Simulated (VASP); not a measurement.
The system is BAs, a slab with vacuum.

```xyz
2
Lattice="3.4293 0.0000 0.0000 -1.7146 2.9698 0.0000 0.0000 0.0000 15.0000" Properties=species:S:1:pos:R:3 pbc="T T T"
B     0.0000    1.9799    7.5000
As    1.7146    0.9899    7.5000
```

Base run:

| Property | Result |
| --- | --- |
| Program | VASP 6.6.1 |
| Functional | r2SCAN |
| Potentials or basis | VASP PAW PBE potentials, release 64 (B, As) |
| Cutoff | 460 eV |
| k mesh | 6 × 6 × 1 |
| Occupations | fermi-dirac, width 0.05 eV |
| Spin | no spin polarisation |

Its results: band gap on the k mesh 1.01 eV.

Task: The run is repeated on the same cell with these changes: functional from r2SCAN to HSE06; cutoff from 460 eV to 420 eV. What comes out?

Result: Band gap on the k mesh 1.22 eV.

Caveats: there is no dipole correction, which matters where the two faces differ.

A k mesh can miss the band edges.

Wall-clock times with 2 atoms in the input: r2SCAN single point, 58 s; HSE06 single point, 69 s. They ran on one MPI rank of Intel Xeon 8481C. Launch command: `mpirun -np 1 vasp_std > vasp.out`. This isn't a like-for-like benchmark. The hosts were shared with other jobs.
